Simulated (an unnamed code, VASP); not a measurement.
**Two plane-wave programs on Ge2Sb2O**

The input INCAR:

```
SYSTEM = Ge2Sb2O
PREC = Accurate ; ENCUT = 520
EDIFF = 1E-7 ; ISMEAR = 0
SIGMA = 0.1 ; LREAL = .FALSE.
LASPH = .TRUE. ; NELM = 60
ALGO = Normal ; ISIF = 2
LWAVE = .FALSE. ; LCHARG = .FALSE.
GGA = PE ; NBANDS = 30
```

Contents of KPOINTS:

```
regular mesh
0
G
  6 6 6
  0 0 0
```

POSCAR

```
Ge2Sb2O
1.0
   -2.0036222400      2.0036222400      5.8068151600
    2.0036222400     -2.0036222400      5.8068151600
    2.0036222400      2.0036222400     -5.8068151600
Ge Sb O
2 2 1
Direct
    0.3503491000      0.3503491000      0.0000000000
    0.6496509000      0.6496509000      0.0000000000
    0.7500000000      0.2500000000      0.5000000000
    0.2500000000      0.7500000000      0.5000000000
    0.0000000000      0.0000000000      0.0000000000
```

Input for the unnamed code:

```yaml
crystal:
  lattice:
    - [-2.00362224, 2.00362224, 5.80681516]
    - [2.00362224, -2.00362224, 5.80681516]
    - [2.00362224, 2.00362224, -5.80681516]
  atoms:
    - { symbol: Ge, position: [0.3503491, 0.3503491, 0.0] }
    - { symbol: Ge, position: [0.6496509, 0.6496509, 0.0] }
    - { symbol: Sb, position: [0.75, 0.25, 0.5] }
    - { symbol: Sb, position: [0.25, 0.75, 0.5] }
    - { symbol: O, position: [0.0, 0.0, 0.0] }
basis:
  ecutwfc: 420
kpoints:
  mp_grid: { grid: [6, 6, 6] }
hamiltonian:
  xc: pbe
scf:
  occupations: { method: gaussian, width: 0.1 }
  lower_state_search: "off"
output:
  forces: true
  stress: true
  eigenvalues: true
```

Change from the starting cell: species swapped into the LaCo2P2 type (I4/mmm, No. 139).

Alike in both runs: task single point; functional PBE; k mesh 6 × 6 × 6; occupations gaussian, width 0.1 eV; no spin polarisation.

```csv
,VASP,unnamed code
version,VASP 6.6.1,unnamed code
potentials or method,"VASP PAW PBE potentials, release 64 (Ge_d, Sb, O)","scalar-relativistic, plane waves, PAW"
plane-wave cutoff (eV),520,420
valence electrons in the cell,44,64
```

VASP gave:

```
gap on the k mesh at the Fermi level (eV) : none
rms of the force components (eV/Å)        : 3.883
```

Q: Estimate the unnamed code's values.

A: gap on the k mesh at the Fermi level (eV): none; rms of the force components (eV/Å): 3.850.

Atom by atom the forces differ by 0.033 eV/Å (rms over components). A gap of «none» marks a metal or a gap that the smearing closes. VASP's potentials hold 44 valence electrons a cell and the unnamed code's 64, so a difference there can come from the potentials and not from the codes.

The k mesh is coarse, so the values compare programs but aren't converged. Spin-orbit coupling is off throughout.

Time and hardware:

|  | unnamed code | VASP |
| --- | --- | --- |
| wall time | 5.8 s | not given |
| run on | 1 thread | 1 core |
| processor | Intel Xeon Platinum 8259CL (Skylake/Cascade Lake) | Intel Xeon Platinum 8259CL (Skylake/Cascade Lake) |
| launch command | `dft run input.yaml --threads 1 --pin off --max-ram 2560MiB --backend cpu --events-out ev --progress --plain --runs-dir out` | `mpirun -np 1 vasp_std > vasp.out` |

Each run was timed once on a host shared with other jobs, which can slow it. A run may also have computed things that aren't shown. The unnamed code was a development build. These times show the scale of the cost.
